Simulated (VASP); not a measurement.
Set up this calculation in VASP 6.6.1, as the native input.

| Quantity | Value |
| --- | --- |
| Task | single point |
| Functional | LDA |
| Potentials or basis | VASP PAW LDA potentials, release 64 (Re) |
| Cutoff | 600 eV |
| k mesh | 16 × 16 × 16 |
| Occupations | fermi-dirac, width 0.15 eV |
| Spin | no spin polarisation |
| Dipole correction | no |
| Further INCAR settings | ALGO = Normal; EDIFF = 1e-06; NBANDS = 10 |

The structure of Re lies in POSCAR:

```
Re
1.0
    0.0000000000      1.9306938083      1.9306938083
    1.9306938083      0.0000000000      1.9306938083
    1.9306938083      1.9306938083      0.0000000000
Re
1
Direct
    0.0000000000      0.0000000000      0.0000000000
```

This isn't the form of Re at room conditions, which is hcp.

One way to write it, as run:

INCAR

```
  PREC = Accurate
  ENCUT = 600
  EDIFF = 1E-6
  ISMEAR = -1
  SIGMA = 0.15
  LREAL = F
  LASPH = T
  NELM = 120
  ALGO = Normal
  ISIF = 2
  LWAVE = F
  LCHARG = F
  NBANDS = 10
  GGA_COMPAT = F
```

KPOINTS

```
Automatic mesh
0
Gamma
  16 16 16
```

Potentials or basis: VASP PAW LDA potentials, release 64 (Re).

The run is started by

```sh
$ cat potpaw_LDA.64/Re/POTCAR > POTCAR
$ mpirun -np 1 vasp_std > vasp.out
```

It gave:

The pressure is 1.6 GPa and the band gap on the k mesh is zero (an odd number of electrons rules out a gap without spin polarisation).

Caveat: spin-orbit coupling is left out, which moves the levels of the heavy elements.

Run time: 19 s on 1 thread of Intel Xeon 8481C, with other jobs on the host, peak memory 0.15 GiB.
